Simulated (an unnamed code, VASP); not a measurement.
**Two plane-wave programs on Cd4O3**

INCAR

```
SYSTEM = Cd4O3
PREC = Accurate
ENCUT = 600
EDIFF = 1E-6
ISMEAR = 0
SIGMA = 0.2
LREAL = .False.
LASPH = .True.
NELM = 80
ALGO = Normal
ISIF = 3
LWAVE = .False.
LCHARG = .False.
GGA = PE
IBRION = 2
NSW = 36
EDIFFG = -0.08
```

Contents of KPOINTS:

```
Automatic mesh
0
Gamma
  4 4 3
  0 0 0
```

POSCAR

```
Cd4O3
1.0
    4.5308724400      0.0000000000      0.0000000000
   -2.2654362200      3.9238506400      0.0000000000
    0.0000000000      0.0000000000      6.8313136900
Cd O
4 3
Direct
    0.3333333300      0.6666666700      0.2116438900
    0.3333333300      0.6666666700      0.7883561100
    0.6666666700      0.3333333300      0.7883561100
    0.6666666700      0.3333333300      0.2116438900
    0.4114475400      0.0000000000      0.0000000000
    0.0000000000      0.4114475400      0.0000000000
    0.5885524600      0.5885524600      0.0000000000
```

Input for the unnamed code:

```yaml
crystal:
  lattice:
    - [4.53087244, 0.0, 0.0]
    - [-2.26543622, 3.92385064, 0.0]
    - [0.0, 0.0, 6.83131369]
  atoms:
    - { symbol: Cd, position: [0.33333333, 0.66666667, 0.21164389] }
    - { symbol: Cd, position: [0.33333333, 0.66666667, 0.78835611] }
    - { symbol: Cd, position: [0.66666667, 0.33333333, 0.78835611] }
    - { symbol: Cd, position: [0.66666667, 0.33333333, 0.21164389] }
    - { symbol: O, position: [0.41144754, 0.0, 0.0] }
    - { symbol: O, position: [0.0, 0.41144754, 0.0] }
    - { symbol: O, position: [0.58855246, 0.58855246, 0.0] }
basis:
  ecutwfc: 420
kpoints:
  mp_grid: { grid: [4, 4, 3] }
hamiltonian:
  xc: pbe
scf:
  occupations: { method: gaussian, width: 0.2 }
  lower_state_search: "off"
output:
  forces: true
  stress: true
  eigenvalues: true
relax:
  adjacent_minimum: "off"
  f_tol: 0.08
  max_steps: 16
  cell: { stress_tol: 0.8 }
```

Alike in both runs: task relaxation of cell and atoms; functional PBE; k mesh 4 × 4 × 3; occupations gaussian, width 0.2 eV; no spin polarisation.

|  | VASP | unnamed code |
| --- | --- | --- |
| version | VASP 6.6.1 | unnamed code |
| potentials or method | VASP PAW PBE potentials, release 64 (Cd, O), cutoff 600 eV | scalar-relativistic, plane waves, PAW |
| valence electrons in the cell | 66 | 98 |

|  | VASP | unnamed code | unnamed code less VASP |
| --- | --- | --- | --- |
| gap on the k mesh at the Fermi level, each at its own relaxed structure (eV) | none | none | - |
| relaxed volume (Å³/atom) | 21.75 | 23.08 | +1.336 |
| relaxed length of the cell vector where the two differ most in proportion (Å) | 5.547 | 5.724 | +0.1773 |

A gap of «none» marks a metal or a gap that the smearing closes. One of these differences is far larger than is usual between the two programs; its cause wasn't traced. VASP's potentials hold 66 valence electrons a cell and the unnamed code's 98, so a difference there can come from the potentials and not from the codes.

The k mesh is coarse, so the values compare programs but aren't converged. Noted on VASP's run: the volume moved by over 15 %.

Time and hardware:

- unnamed code: 65 s of wall time on 1 thread of an Arm Neoverse V2, started by `dft run input.yaml --threads 1 --pin off --max-ram 2560MiB --backend cpu --events-out ev --progress --plain --runs-dir out`.

Each time is that of a single run on a host shared with other jobs, which can slow it. The unnamed code's time covers its whole relaxation, of 12 steps. The unnamed code was a development build. These times show the scale of the cost.
